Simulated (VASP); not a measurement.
Wanted: the native input for a VASP 6.6.1 run.

* Task: single point
* Functional: PBEsol
* Potentials or basis: VASP PAW PBE potentials, release 64 (Ni)
* Cutoff: 520 eV
* k mesh: 17 × 17 × 9
* Occupations: fermi-dirac, width 0.1 eV
* Spin: no spin polarisation
* Dipole correction: no
* Further INCAR settings: ALGO = Normal; EDIFF = 1e-07; NBANDS = 17

The structure of Ni lies in POSCAR:

```
Ni
1.0
    2.3415357043      0.0000000000      0.0000000000
   -1.1707678522      2.0278294038      0.0000000000
    0.0000000000      0.0000000000      3.8499347667
Ni
2
Direct
    0.3333333333      0.6666666667      0.2500000000
    0.6666666667      0.3333333333      0.7500000000
```

This cell differs from its parent crystal: volume scaled by 0.88.

One way to write it, as run:

INCAR

```
PREC = Accurate
ENCUT = 520
EDIFF = 1E-7
ISMEAR = -1
SIGMA = 0.1
LREAL = False
LASPH = True
NELM = 60
ALGO = Normal
ISIF = 2
LWAVE = False
LCHARG = False
GGA = PS
NBANDS = 17
```

KPOINTS

```
regular mesh
0
Gamma
  17 17 9
```

Potentials or basis: VASP PAW PBE potentials, release 64 (Ni).

Run with:

```sh
$ cat potpaw_PBE.64/Ni/POTCAR > POTCAR
$ mpirun -np 1 vasp_std > vasp.out
```

Results of the run:

- Pressure: 39.6 GPa
- Band gap on the k mesh: zero (band 10 reaches 11.90 eV, above the bottom of band 11 at 11.28 eV)

Caveat: the PAW data sets were made with another functional, which shifts forces and pressure a little; the run has no spin polarisation.

Wall time 31 s on 1 thread of Intel(R) Xeon(R) Platinum 8488C (Sapphire Rapids), on a shared host, peak memory 0.15 GiB.
